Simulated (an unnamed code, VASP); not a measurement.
**Two plane-wave programs on HgTe**

```
Hg Te
1.0
     0.00000    3.28920    3.28920
     3.28920    0.00000    3.28920
     3.28920    3.28920    0.00000
Hg Te
1 1
Cartesian
  0.0000 0.0000 0.0000
  1.6446 1.6446 1.6446
```

Alike in both runs: task single point; functional HSE06; k mesh 4 × 4 × 4; occupations fermi-dirac, width 0.02 eV; no spin polarisation.

```csv
,VASP,unnamed code
version,VASP 6.6.1,unnamed code
potentials or method,"VASP PAW PBE potentials, release 64 (Hg, Te)","plane waves, PAW"
plane-wave cutoff (eV),520,420
valence electrons in the cell,18,36
```

|  | VASP | unnamed code | unnamed code less VASP |
| --- | --- | --- | --- |
| pressure (GPa) | 0.1 | 0.1 | +0.05 |

VASP's potentials hold 18 valence electrons a cell and the unnamed code's 36, so a difference there can come from the potentials and not from the codes. The unnamed code's warnings: filled band counts differ across k points, stress exchange threshold loose, stress scf threshold loose.

The k mesh is coarse, so the values compare programs but aren't converged. Spin-orbit coupling is off throughout.

Run times:

- unnamed code: 38 s of wall time on 2 threads (processor not recorded), started by `dft run input.yaml --threads 2 --pin off --max-ram 2211MiB --backend cpu --events-out ev --progress --plain --runs-dir out`.

Each run was timed once on a host shared with other jobs, which can slow it. A time includes anything else that the run computed. The unnamed code was a development build.
